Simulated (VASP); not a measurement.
Input of a VASP 6.6.1 run:

The input INCAR:

```
PREC = Accurate ; ENCUT = 520
EDIFF = 1E-7 ; ISMEAR = 0
SIGMA = 0.1 ; LREAL = F
LASPH = T ; NELM = 100
ALGO = Normal ; ISIF = 2
LWAVE = F ; LCHARG = F
NBANDS = 26
```

KPOINTS

```
Automatic mesh
0
Gamma
  14 14 14
```

Contents of POSCAR:

```
ScCo2Si2
1.0
   -1.8469017644      1.8469017644      4.7237184552
    1.8469017644     -1.8469017644      4.7237184552
    1.8469017644      1.8469017644     -4.7237184552
Sc Co Si
1 2 2
Direct
    0.0000000000      0.0000000000      0.0000000000
    0.2500000000      0.7500000000      0.5000000000
    0.7500000000      0.2500000000      0.5000000000
    0.6242195129      0.6242195129      0.0000000000
    0.3757804871      0.3757804871      0.0000000000
```

Potentials or basis: VASP PAW LDA potentials, release 64 (Sc_sv, Co, Si).

Run with:

```console
$ cat potpaw_LDA.64/Sc_sv/POTCAR potpaw_LDA.64/Co/POTCAR potpaw_LDA.64/Si/POTCAR > POTCAR
$ mpirun -np 1 vasp_std > vasp.out
```

What does it give for the pressure?

0.4 GPa.

What does it give for the band gap on the k mesh?

Zero (an odd number of electrons rules out a gap without spin polarisation).

What does it give for the largest force?

0.026 eV/Å.

Stress tensor (GPa, compression positive):
```
0.45 0.00 0.00
0.00 0.45 0.00
0.00 0.00 0.29
```

Caveat: the run has no spin polarisation. Spin polarisation is off, so any magnetic state and its effect on volume and gap are missing.

The LDA single point behind this (5 atoms in its input) took 13 min of wall time on one MPI rank of Intel Xeon Platinum 8175M (Skylake/Cascade Lake). The host was shared with other jobs, which can slow a run.
